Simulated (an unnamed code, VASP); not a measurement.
**Ga2O3: VASP beside the unnamed code**

```
Ga O
1.0
     6.10700   -1.51855    0.00000
     6.10700    1.51855    0.00000
    -1.38599    0.00000    5.63001
Ga O
4 6
Direct
  0.09050 0.09050 0.79460
  0.90950 0.90950 0.20540
  0.65866 0.65866 0.31402
  0.34134 0.34134 0.68598
  0.16450 0.16450 0.10980
  0.83550 0.83550 0.89020
  0.17330 0.17330 0.56320
  0.82670 0.82670 0.43680
  0.49590 0.49590 0.25660
  0.50410 0.50410 0.74340
```

Alike in both runs: task relaxation of the atoms; functional PBEsol; k mesh 6 × 6 × 4; no spin polarisation.

|  | VASP | unnamed code |
| --- | --- | --- |
| version | VASP 6.6.1 | unnamed code |
| potentials or method | VASP PAW PBE potentials, release 64 (Ga_d, O) | scalar-relativistic, plane waves, PAW |
| plane-wave cutoff (eV) | 520 | 420 |
| occupations | gaussian, width 0.01 eV | fixed |
| valence electrons in the cell | 88 | 88 |

The unnamed code gave:

| Quantity | Value |
| --- | --- |
| gap on the k mesh at the Fermi level, each at its own relaxed structure (eV) | 2.32 |

Task: Which values does VASP return?

Result: gap on the k mesh at the Fermi level, each at its own relaxed structure (eV): 2.33.

VASP's potentials were made for PBE, not for PBEsol. The unnamed code's warnings: stress scf threshold loose.

Run times:

|  | VASP | unnamed code |
| --- | --- | --- |
| wall time | not given | 12 s |
| run on | 1 core | 4 threads |
| processor | AMD EPYC 9R45 (Zen 5) | Intel Xeon 6975P-C (Granite Rapids) |
| launch command | `mpirun -np 1 vasp_std > vasp.out` | `dft run input.yaml --threads 4 --pin off --max-ram 11264MiB --backend cpu --events-out ev --progress --plain --runs-dir out` |

Each time is that of a single run on a host shared with other jobs, which can slow it. The unnamed code's time covers its whole relaxation, of 6 steps. The unnamed code was a development build. These times show the scale of the cost.
